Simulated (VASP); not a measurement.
# Sn (P4/mmm) in VASP: a series of runs

Sn is run at these levels: PBE; tasks: electric field gradients.

Everything below comes from runs of VASP 6.6.1. Logs are shortened: lines on timing, memory, paths and dates and some standing lists are left out, and cuts for length are marked.

## (1) The cell of the first run

Symmetry: P4/mmm, No. 123, tetragonal system. The conventional cell has a = 3.119 Å, b = 3.119 Å, c = 3.088 Å, α = 90.00°, β = 90.00°, γ = 90.00°. Sn (site symmetry 4/mmm) has 6 Sn at 3.09 to 3.12 Å within 4.1 Å.

This isn't the form of Sn at room conditions, which is tetragonal (white tin).

## (2) Electric field gradients, PBE (x and y stretched by +1 %, z held)

INCAR reads:

```
SYSTEM = Sn
ALGO = Normal ; EDIFF = 1E-8
ENCUT = 520 ; GGA = PE
ISIF = 2 ; ISMEAR = -1
LASPH = .TRUE. ; LCHARG = .FALSE.
LEFG = .TRUE. ; LREAL = .FALSE.
LWAVE = .FALSE. ; NBANDS = 13
NELM = 100 ; PREC = Accurate
SIGMA = 0.03
```

KPOINTS reads:

```
k-points
0
G
  14 14 14
  0 0 0
```

POSCAR reads:

```
Sn
1.0
    3.1185783419      0.0000000000      0.0000000000
    0.0000000000      3.1185783419      0.0000000000
    0.0000000000      0.0000000000      3.0877013286
Sn
1
Direct
    0.0000000000      0.0000000000      0.0000000000
```

Potentials or basis: VASP PAW PBE potentials, release 64 (Sn_d).

The run is started by

```console
$ cat potpaw_PBE.64/Sn_d/POTCAR > POTCAR
$ mpirun -np 1 vasp_std > vasp.out
```

OUTCAR:

```text
SYSTEM = Sn
   EDIFF = 1E-8
   ENCUT = 520
   GGA = PE
   ISIF = 2
   ISMEAR = -1
   LASPH = .TRUE.
   LREAL = .FALSE.
   NELM = 100
   PREC = Accurate

 ion  position               nearest neighbor table
   1  0.000  0.000  0.000-

  LATTYP: Found a simple tetragonal cell.
 ALAT       =     3.1185783419
 C/A-ratio  =     0.9900990099

  Lattice vectors:

 A1 = (   3.1185783419,   0.0000000000,   0.0000000000)
 A2 = (   0.0000000000,   3.1185783419,   0.0000000000)
 A3 = (   0.0000000000,   0.0000000000,   3.0877013286)

Analysis of symmetry for initial positions (statically):
=====================================================================
 Subroutine PRICEL returns:
 Original cell was already a primitive cell.

 Routine SETGRP: Setting up the symmetry group for a
 simple tetragonal supercell.

 Subroutine GETGRP returns: Found 16 space group operations
 (whereof 16 operations were pure point group operations)
 out of a pool of 16 trial point group operations.

The static configuration has the point symmetry D_4h.

Analysis of symmetry for dynamics (positions and initial velocities):
=====================================================================
 Subroutine PRICEL returns:
 Original cell was already a primitive cell.

 Routine SETGRP: Setting up the symmetry group for a
 simple tetragonal supercell.

 Subroutine GETGRP returns: Found 16 space group operations
 (whereof 16 operations were pure point group operations)
 out of a pool of 16 trial point group operations.

The dynamic configuration has the point symmetry D_4h.

 Subroutine INISYM returns: Found 16 space group operations
 (whereof 16 operations are pure point group operations),
 and found     1 'primitive' translations

----------------------------------------------------------------------------------------

                                     Primitive cell

  volume of cell :      30.0295

  direct lattice vectors                    reciprocal lattice vectors
     3.118578342  0.000000000  0.000000000     0.320658932  0.000000000  0.000000000
     0.000000000  3.118578342  0.000000000     0.000000000  0.320658932  0.000000000
     0.000000000  0.000000000  3.087701329     0.000000000  0.000000000  0.323865521

  length of vectors
     3.118578342  3.118578342  3.087701329     0.320658932  0.320658932  0.323865521

[... 120 lines left out ...]
  ext. energy  EPLUGINS =         0.00000000
  ---------------------------------------------------
  free energy    TOTEN  =        -3.77385859 eV

  energy without entropy =       -3.77218617  energy(sigma->0) =       -3.77302238

 E-fermi :   6.6370     XC(G=0):  -9.7909

 val. band max:        6.6330216982   @ k =   0.5000   0.4286   0.5000
 cond. band min:       6.6412095589   @ k =   0.3571   0.1429   0.4286
 fundamental gap:      0.0081878607
 Fermi energy:         6.6369759422

 k-point     1 :       0.0000    0.0000    0.0000
  band No.  band energies     occupation
      1     -14.8482      2.00000
      2     -14.8376      2.00000
      3     -14.5070      2.00000
      4     -14.5000      2.00000
      5     -14.5000      2.00000
      6      -3.7598      2.00000
      7      11.7894      0.00000
      8      11.7894      0.00000
      9      12.0894      0.00000
     10      15.1158      0.00000
     11      15.2686      0.00000
     12      16.4107      0.00000
     13      26.4266      0.00000
[... 354 lines left out ...]
  band No.  band energies     occupation
      1     -14.7705      2.00000
      2     -14.6198      2.00000
      3     -14.5722      2.00000
      4     -14.5653      2.00000
      5     -14.5266      2.00000
      6      -1.2110      2.00000
      7       4.6562      2.00000
      8       8.9352      0.00000
      9      14.5709      0.00000
     10      14.8605      0.00000
     11      17.8781      0.00000
     12      21.2740      0.00000
     13      21.8448      0.00000

 [... further k-points ...]
[... 5 lines left out ...]
  --------------------------------------------------------------------------------------
  -------------------------------------------------------------------------------------
  Total       -0.2413939     -0.2413939     -0.0444593      0.0000000      0.0000000      0.0000000
  in kB      -12.8791817    -12.8791817     -2.3720565      0.0000000      0.0000000      0.0000000
  external PRESSURE =      -9.3768066 kB  Pullay stress =       0.0000000 kB

 VOLUME and BASIS-vectors are now :
 -----------------------------------------------------------------------------
  energy-cutoff  :      520.00
  volume of cell :       30.03
      direct lattice vectors                 reciprocal lattice vectors
     3.118578342  0.000000000  0.000000000     0.320658932  0.000000000  0.000000000
     0.000000000  3.118578342  0.000000000     0.000000000  0.320658932  0.000000000
     0.000000000  0.000000000  3.087701329     0.000000000  0.000000000  0.323865521

 POSITION                                       TOTAL-FORCE (eV/Angst)
 -----------------------------------------------------------------------------------
      0.00000      0.00000      0.00000         0.000000      0.000000      0.000000
 -----------------------------------------------------------------------------------
    total drift:                                0.000000     -0.000000      0.000000

  FREE ENERGIE OF THE ION-ELECTRON SYSTEM (eV)
  ---------------------------------------------------
  free  energy   TOTEN  =        -3.7738585922 eV

  energy  without entropy=       -3.7721861729  energy(sigma->0) =       -3.77302238

 Electric field gradients (V/A^2)
---------------------------------------------------------------------
 ion       V_xx      V_yy      V_zz      V_xy      V_xz      V_yz
---------------------------------------------------------------------
   1       5.576     5.576   -11.152    -0.000    -0.000     0.000
---------------------------------------------------------------------

 Electric field gradients after diagonalization (V/A^2)
 (convention: |V_zz| > |V_xx| > |V_yy|)
----------------------------------------------------------------------
 ion       V_xx      V_yy      V_zz     asymmetry (V_yy - V_xx)/ V_zz
----------------------------------------------------------------------
   1       5.576     5.576   -11.152       0.000
----------------------------------------------------------------------

           NMR quadrupolar parameters

 Cq : quadrupolar parameter    Cq=e*Q*V_zz/h
 eta: asymmetry parameters     (V_yy - V_xx)/ V_zz
 Q  : nuclear electric quadrupole moment in mb (millibarn)
----------------------------------------------------------------------
 ion       Cq(MHz)       eta       Q (mb)
----------------------------------------------------------------------
   1      -0.027       0.000       1.000
----------------------------------------------------------------------
```

OSZICAR:

```text
N       E                     dE             d eps       ncg     rms          rms(c)
DAV:   1     0.811692596022E+02    0.81169E+02   -0.72844E+03  7664   0.156E+03
DAV:   2     0.213561987118E+01   -0.79034E+02   -0.76479E+02  7953   0.335E+02
DAV:   3    -0.364812610343E+01   -0.57837E+01   -0.57654E+01  8753   0.749E+01
DAV:   4    -0.377412636030E+01   -0.12600E+00   -0.12597E+00  8798   0.118E+01
DAV:   5    -0.377862297855E+01   -0.44966E-02   -0.44965E-02  9788   0.217E+00    0.149E+00
DAV:   6    -0.377381028427E+01    0.48127E-02   -0.10432E-02  9328   0.176E+00    0.844E-01
DAV:   7    -0.377377351428E+01    0.36770E-04   -0.73463E-03  9238   0.145E+00    0.113E-01
DAV:   8    -0.377386140153E+01   -0.87887E-04   -0.96428E-04  9128   0.492E-01    0.317E-02
DAV:   9    -0.377385779362E+01    0.36079E-05   -0.26570E-05 10148   0.666E-02    0.171E-02
DAV:  10    -0.377385835421E+01   -0.56060E-06   -0.53257E-06  8268   0.273E-02    0.274E-03
DAV:  11    -0.377385880432E+01   -0.45011E-06   -0.18342E-07  9142   0.594E-03    0.111E-03
DAV:  12    -0.377385850240E+01    0.30192E-06   -0.48856E-08  8413   0.281E-03    0.512E-04
DAV:  13    -0.377385857436E+01   -0.71963E-07   -0.16828E-09  5884   0.658E-04    0.440E-05
DAV:  14    -0.377385858921E+01   -0.14853E-07   -0.37143E-10  4674   0.229E-04    0.196E-05
DAV:  15    -0.377385859224E+01   -0.30284E-08   -0.80086E-11  4489   0.120E-04
   1 F= -.37738586E+01 E0= -.37730224E+01  d E =-.167242E-02
```

stdout:

```text
POSCAR found type information on POSCAR Sn
 POSCAR found :  1 types and       1 ions
 scaLAPACK will be used
 LDA part: xc-table for (Slater+PW92), standard interpolation
 POSCAR, INCAR and KPOINTS ok, starting setup
 FFT: planning ... GRIDC
 FFT: planning ... GRID_SOFT
 FFT: planning ... GRID
 WAVECAR not read
 entering main loop
ion   1
```

Wall time 33 s (1 thread of Intel Xeon Platinum 8488C (Sapphire Rapids), shared host); peak memory 0.21 GiB.

Results:

```
Free energy                             : -3.7739 eV
Pressure                                : -0.9 GPa
Band gap on the k mesh                  : zero (bands 7 and 8 overlap by 7.15 eV)
Largest electric field gradient by atom : Sn -11.2 V/Å²
```

Stress tensor (GPa, compression positive):
```
-1.29  0.00  0.00
 0.00 -1.29  0.00
 0.00  0.00 -0.24
```

Levels at points of the mesh, in eV from the Fermi level:
| k point | band 5 | band 6 | band 7 | band 8 | band 9 | band 10 |
| --- | --- | --- | --- | --- | --- | --- |
| (0.00, 0.00, 0.00) | -21.14 | -10.40 | 5.15 | 5.15 | 5.45 | 8.48 |
| (0.50, 0.00, 0.00) | -21.13 | -7.58 | -4.29 | 7.53 | 7.84 | 11.30 |
| (0.50, 0.50, 0.00) | -21.04 | -4.60 | -2.00 | -2.00 | 2.97 | 10.39 |
| (0.00, 0.00, 0.50) | -21.14 | -7.45 | -4.29 | 7.64 | 7.64 | 11.28 |
| (0.50, 0.00, 0.50) | -21.02 | -4.45 | -2.01 | -1.90 | 3.01 | 10.18 |
| (0.50, 0.50, 0.50) | -21.01 | -1.03 | 0.16 | 0.29 | 0.29 | 5.88 |

Electric field gradients, principal values (V/Å²):
```
atom  least  middle  greatest (by size)
1 Sn  5.576   5.576             -11.152
```

Caveat: the cell differs from its parent crystal (x and y stretched by +1 %, z held); without QUAD_EFG the Cq values of the log hold for a quadrupole moment of 1 mb, not for the nuclei; spin-orbit coupling is left out, which moves the levels of the heavy elements.

## (3) Electric field gradients, PBE (x and y stretched by +1 %, z held)

INCAR reads:

```
ALGO = Normal
EDIFF = 1E-8
ENCUT = 520
GGA = PE
ISIF = 2
ISMEAR = -1
LASPH = True
LCHARG = False
LEFG = True
LREAL = False
LWAVE = False
NBANDS = 13
NELM = 80
PREC = Accurate
SIGMA = 0.03
```

KPOINTS reads:

```
k-points
0
Gamma
  14 14 14
```

POSCAR is that of step 2.

Potentials or basis: VASP PAW PBE potentials, release 64 (Sn_d).

The run is started by

```console
$ cat potpaw_PBE.64/Sn_d/POTCAR > POTCAR
$ mpirun -np 1 vasp_std > vasp.out
```

OUTCAR:

```text
EDIFF = 1E-8
   ENCUT = 520
   GGA = PE
   ISIF = 2
   ISMEAR = -1
   LASPH = True
   LREAL = False
   NELM = 80
   PREC = Accurate

 ion  position               nearest neighbor table
   1  0.000  0.000  0.000-

  LATTYP: Found a simple tetragonal cell.
 ALAT       =     3.1185783419
 C/A-ratio  =     0.9900990099

  Lattice vectors:

 A1 = (   3.1185783419,   0.0000000000,   0.0000000000)
 A2 = (   0.0000000000,   3.1185783419,   0.0000000000)
 A3 = (   0.0000000000,   0.0000000000,   3.0877013286)

Analysis of symmetry for initial positions (statically):
=====================================================================
 Subroutine PRICEL returns:
 Original cell was already a primitive cell.

 Routine SETGRP: Setting up the symmetry group for a
 simple tetragonal supercell.

 Subroutine GETGRP returns: Found 16 space group operations
 (whereof 16 operations were pure point group operations)
 out of a pool of 16 trial point group operations.

The static configuration has the point symmetry D_4h.

Analysis of symmetry for dynamics (positions and initial velocities):
=====================================================================
 Subroutine PRICEL returns:
 Original cell was already a primitive cell.

 Routine SETGRP: Setting up the symmetry group for a
 simple tetragonal supercell.

 Subroutine GETGRP returns: Found 16 space group operations
 (whereof 16 operations were pure point group operations)
 out of a pool of 16 trial point group operations.

The dynamic configuration has the point symmetry D_4h.
[... 153 lines left out ...]
  band No.  band energies     occupation
      1     -14.8482      2.00000
      2     -14.8376      2.00000
      3     -14.5070      2.00000
      4     -14.5000      2.00000
      5     -14.5000      2.00000
      6      -3.7598      2.00000
      7      11.7894      0.00000
      8      11.7894      0.00000
      9      12.0894      0.00000
     10      15.1158      0.00000
     11      15.2686      0.00000
     12      16.4107      0.00000
     13      26.4266      0.00000
[... 354 lines left out ...]
  band No.  band energies     occupation
      1     -14.7705      2.00000
      2     -14.6198      2.00000
      3     -14.5722      2.00000
      4     -14.5653      2.00000
      5     -14.5266      2.00000
      6      -1.2110      2.00000
      7       4.6562      2.00000
      8       8.9352      0.00000
      9      14.5709      0.00000
     10      14.8605      0.00000
     11      17.8781      0.00000
     12      21.2740      0.00000
     13      21.8448      0.00000

 [... further k-points ...]
[... 5 lines left out ...]
  --------------------------------------------------------------------------------------
  -------------------------------------------------------------------------------------
  Total       -0.2413939     -0.2413939     -0.0444593      0.0000000      0.0000000      0.0000000
  in kB      -12.8791817    -12.8791817     -2.3720565      0.0000000      0.0000000      0.0000000
  external PRESSURE =      -9.3768066 kB  Pullay stress =       0.0000000 kB

 VOLUME and BASIS-vectors are now :
 -----------------------------------------------------------------------------
  energy-cutoff  :      520.00
  volume of cell :       30.03
      direct lattice vectors                 reciprocal lattice vectors
     3.118578342  0.000000000  0.000000000     0.320658932  0.000000000  0.000000000
     0.000000000  3.118578342  0.000000000     0.000000000  0.320658932  0.000000000
     0.000000000  0.000000000  3.087701329     0.000000000  0.000000000  0.323865521

 POSITION                                       TOTAL-FORCE (eV/Angst)
 -----------------------------------------------------------------------------------
      0.00000      0.00000      0.00000         0.000000      0.000000      0.000000
 -----------------------------------------------------------------------------------
    total drift:                                0.000000     -0.000000      0.000000

  FREE ENERGIE OF THE ION-ELECTRON SYSTEM (eV)
  ---------------------------------------------------
  free  energy   TOTEN  =        -3.7738585922 eV

  energy  without entropy=       -3.7721861729  energy(sigma->0) =       -3.77302238

 Electric field gradients (V/A^2)
---------------------------------------------------------------------
 ion       V_xx      V_yy      V_zz      V_xy      V_xz      V_yz
---------------------------------------------------------------------
   1       5.576     5.576   -11.152    -0.000    -0.000     0.000
---------------------------------------------------------------------

 Electric field gradients after diagonalization (V/A^2)
 (convention: |V_zz| > |V_xx| > |V_yy|)
----------------------------------------------------------------------
 ion       V_xx      V_yy      V_zz     asymmetry (V_yy - V_xx)/ V_zz
----------------------------------------------------------------------
   1       5.576     5.576   -11.152       0.000
----------------------------------------------------------------------

           NMR quadrupolar parameters

 Cq : quadrupolar parameter    Cq=e*Q*V_zz/h
 eta: asymmetry parameters     (V_yy - V_xx)/ V_zz
 Q  : nuclear electric quadrupole moment in mb (millibarn)
----------------------------------------------------------------------
 ion       Cq(MHz)       eta       Q (mb)
----------------------------------------------------------------------
   1      -0.027       0.000       1.000
----------------------------------------------------------------------
```

OSZICAR:

```text
N       E                     dE             d eps       ncg     rms          rms(c)
DAV:   1     0.811692596022E+02    0.81169E+02   -0.72844E+03  7664   0.156E+03
DAV:   2     0.213561987118E+01   -0.79034E+02   -0.76479E+02  7953   0.335E+02
DAV:   3    -0.364812610343E+01   -0.57837E+01   -0.57654E+01  8753   0.749E+01
DAV:   4    -0.377412636030E+01   -0.12600E+00   -0.12597E+00  8798   0.118E+01
DAV:   5    -0.377862297855E+01   -0.44966E-02   -0.44965E-02  9788   0.217E+00    0.149E+00
DAV:   6    -0.377381028427E+01    0.48127E-02   -0.10432E-02  9328   0.176E+00    0.844E-01
DAV:   7    -0.377377351428E+01    0.36770E-04   -0.73463E-03  9238   0.145E+00    0.113E-01
DAV:   8    -0.377386140153E+01   -0.87887E-04   -0.96428E-04  9128   0.492E-01    0.317E-02
DAV:   9    -0.377385779362E+01    0.36079E-05   -0.26570E-05 10148   0.666E-02    0.171E-02
DAV:  10    -0.377385835421E+01   -0.56060E-06   -0.53257E-06  8268   0.273E-02    0.274E-03
DAV:  11    -0.377385880432E+01   -0.45011E-06   -0.18342E-07  9142   0.594E-03    0.111E-03
DAV:  12    -0.377385850240E+01    0.30192E-06   -0.48856E-08  8413   0.281E-03    0.512E-04
DAV:  13    -0.377385857436E+01   -0.71963E-07   -0.16828E-09  5884   0.658E-04    0.440E-05
DAV:  14    -0.377385858921E+01   -0.14853E-07   -0.37143E-10  4674   0.229E-04    0.196E-05
DAV:  15    -0.377385859224E+01   -0.30284E-08   -0.80086E-11  4489   0.120E-04
   1 F= -.37738586E+01 E0= -.37730224E+01  d E =-.167242E-02
```

stdout:

```text
POSCAR found type information on POSCAR Sn
 POSCAR found :  1 types and       1 ions
 scaLAPACK will be used
 LDA part: xc-table for (Slater+PW92), standard interpolation
 POSCAR, INCAR and KPOINTS ok, starting setup
 FFT: planning ... GRIDC
 FFT: planning ... GRID_SOFT
 FFT: planning ... GRID
 WAVECAR not read
 entering main loop
ion   1
```

Wall time 35 s (1 thread of Intel Xeon Platinum 8488C (Sapphire Rapids), shared host); peak memory 0.22 GiB.

What came out:

```
Free energy                             : -3.7739 eV
Pressure                                : -0.9 GPa
Band gap on the k mesh                  : zero (bands 7 and 8 overlap by 7.15 eV)
Largest electric field gradient by atom : Sn -11.2 V/Å²
```

Stress tensor (GPa, compression positive):
```
-1.29  0.00  0.00
 0.00 -1.29  0.00
 0.00  0.00 -0.24
```

Electric field gradients, principal values (V/Å²):
```
atom  least  middle  greatest (by size)
1 Sn  5.576   5.576             -11.152
```

Caveat: the cell differs from its parent crystal (x and y stretched by +1 %, z held); without QUAD_EFG the Cq values of the log hold for a quadrupole moment of 1 mb, not for the nuclei; spin-orbit coupling is left out, which moves the levels of the heavy elements.
